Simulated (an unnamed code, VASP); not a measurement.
**One calculation of Ca5O, two programs**

```
CELL_PARAMETERS angstrom
6.81316 0.00000 0.00000
-3.40658 5.90037 0.00000
0.00000 0.00000 6.50539
ATOMIC_POSITIONS crystal
Ca 0.50000 0.00000 0.50000
Ca 0.50000 0.50000 0.50000
Ca 0.00000 0.50000 0.50000
Ca 0.33333 0.66667 0.00000
Ca 0.66667 0.33333 0.00000
O 0.00000 0.00000 0.00000
```

Change from the starting cell: species swapped into the DyZn5 type (P6/mmm, No. 191).

Alike in both runs: functional PBE; k mesh 6 × 6 × 6; occupations gaussian, width 0.1 eV; no spin polarisation.

The unnamed code relaxed the structure, and its values are those at the end. VASP's run is a single point on that final structure, the one shown.

|  | VASP | unnamed code |
| --- | --- | --- |
| version | VASP 6.6.1 | unnamed code |
| potentials or method | VASP PAW PBE potentials, release 64 (Ca_sv, O) | scalar-relativistic, plane waves, PAW |
| plane-wave cutoff (eV) | 520 | 420 |
| valence electrons in the cell | 56 | 56 |

|  | VASP | unnamed code | unnamed code less VASP |
| --- | --- | --- | --- |
| gap on the k mesh at the Fermi level (eV) | none | none | - |
| pressure (GPa) | 0.0 | 0.0 | +0.01 |

A gap of «none» marks a metal or a gap that the smearing closes. With one functional, cell and mesh, what is left measures potentials, basis and numerics.

Cost of the runs:

- unnamed code: 62 s of wall time on 1 thread of an Arm Neoverse V1, started by `dft run input.yaml --threads 1 --pin off --max-ram 2048MiB --backend cpu --events-out ev --progress --plain --runs-dir out`.

Each time is that of a single run on a shared host, so it is rough. The unnamed code's time covers its whole relaxation, of 4 steps. The unnamed code was a development build. These times show the scale of the cost.
